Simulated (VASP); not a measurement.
## V: single point with PBEsol

V:

```
V
1.0
    -1.47959    1.47959    1.47959
     1.47959   -1.47959    1.47959
     1.47959    1.47959   -1.47959
V
1
Direct
  0.00000 0.00000 0.00000
```

| Quantity | Value |
| --- | --- |
| Program | VASP 6.6.1 |
| Task | single point |
| Functional | PBEsol |
| Potentials or basis | VASP PAW PBE potentials, release 64 (V_sv) |
| Cutoff | 500 eV |
| k mesh | 20 × 20 × 20 |
| Occupations | gaussian, width 0.1 eV |
| Spin | no spin polarisation |

* Pressure: 0.0 GPa
* Band gap on the k mesh: zero (an odd number of electrons rules out a gap without spin polarisation)

Levels at points of the mesh, in eV from the Fermi level:
```csv
k point,band 5,band 6,band 7,band 8,band 9,band 10
"(0.00, 0.00, 0.00)",-6.67,0.42,0.42,0.42,2.53,2.53
"(0.50, 0.00, 0.00)",-3.32,-1.21,1.80,2.54,2.92,4.36
"(0.50, 0.50, 0.50)",-3.19,-3.19,3.94,3.94,3.94,10.55
```

It took 28 s on 1 thread of Intel Xeon 8481C, with other jobs on the host, peak memory 0.15 GiB.

Caveat: the PAW data sets were made with another functional, which shifts forces and pressure a little.
